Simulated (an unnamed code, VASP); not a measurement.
**Two plane-wave programs on GaN**

The input POSCAR:

```
GaN
1.0
    3.1830984299      0.0000000000      0.0000000000
   -1.5915492150      2.7566441030      0.0000000000
    0.0000000000      0.0000000000      5.2613501861
Ga N
2 2
Direct
    0.3333333333      0.6666666667      0.9991101046
    0.6666666667      0.3333333333      0.4991101046
    0.3333333333      0.6666666667      0.3758898954
    0.6666666667      0.3333333333      0.8758898954
```

File INCAR.step1:

```
SYSTEM = GaN
ALGO = Normal
EDIFF = 1E-4
ENCUT = 520
GGA = PE
ISMEAR = 0
LASPH = .True.
LCHARG = .False.
LREAL = .False.
LWAVE = .True.
NBANDS = 26
NELM = 60
PREC = Accurate
SIGMA = 0.05
```

File INCAR.step2:

```
SYSTEM = GaN
ALGO = Normal
EDIFF = 1E-6
ENCUT = 520
ISIF = 2
ISMEAR = 0
ISTART = 1
LASPH = .True.
LCHARG = .False.
LMIXTAU = .True.
LREAL = .False.
LWAVE = .False.
METAGGA = R2SCAN
NBANDS = 26
NELM = 60
PREC = Accurate
SIGMA = 0.05
```

Contents of KPOINTS:

```
k-points
0
Gamma
  12 12 6
  0 0 0
```

Input for the unnamed code:

```yaml
crystal:
  lattice:
    - [3.1830984299, 0.0, 0.0]
    - [-1.591549215, 2.756644103, 0.0]
    - [0.0, 0.0, 5.2613501861]
  atoms:
    - { symbol: Ga, position: [0.3333333333, 0.6666666667, 0.9991101046] }
    - { symbol: Ga, position: [0.6666666667, 0.3333333333, 0.4991101046] }
    - { symbol: "N", position: [0.3333333333, 0.6666666667, 0.3758898954] }
    - { symbol: "N", position: [0.6666666667, 0.3333333333, 0.8758898954] }
basis:
  ecutwfc: 500
kpoints:
  mp_grid: { grid: [12, 12, 6] }
hamiltonian:
  xc: r2scan
scf:
  occupations: { method: gaussian, width: 0.05 }
output:
  forces: true
  stress: true
  eigenvalues: true
```

Change from the starting cell: strain +0.000 along x and y, +0.015 along z, atoms carried along.

Alike in both runs: task single point; functional r2SCAN; k mesh 12 × 12 × 6; occupations gaussian, width 0.05 eV; no spin polarisation.

|  | VASP | unnamed code |
| --- | --- | --- |
| version | VASP 6.6.1 | unnamed code |
| potentials or method | VASP PAW PBE potentials, release 64 (Ga_d, N) | scalar-relativistic, plane waves, PAW |
| plane-wave cutoff (eV) | 520 | 500 |
| valence electrons in the cell | 36 | 36 |

|  | VASP | unnamed code | unnamed code less VASP |
| --- | --- | --- | --- |
| gap on the k mesh at the Fermi level (eV) | 2.20 | 2.20 | +0.007 |
| least direct gap on the mesh (eV) | 2.20 | 2.20 | +0.007 |
| pressure (GPa) | -1.7 | -2.8 | -1.07 |
| traceless stress, the component that is largest in VASP (GPa) | -3.77 | -3.68 | +0.094 |
| rms of the force components (eV/Å) | 0.079 | 0.072 | -0.0070 |

VASP's potentials were made for PBE, not for r2SCAN. Atom by atom the forces differ by 0.007 eV/Å (rms over components).

How long it took:

|  | unnamed code | VASP |
| --- | --- | --- |
| wall time | 8 s | not given |
| run on | 2 threads | 1 core |
| processor | virtual AMD Turin (Zen 5) | Intel Xeon Platinum 8488C (Sapphire Rapids) |
| launch command | `dft run input.yaml --threads 2 --pin off --max-ram 5120MiB --backend cpu --events-out ev --progress --plain --runs-dir out` | `mpirun -np 1 vasp_std > vasp.out` |

Each time is that of a single run on a shared host, so it is rough. A run may also have computed things that aren't shown. The unnamed code was a development build. These times show the scale of the cost.
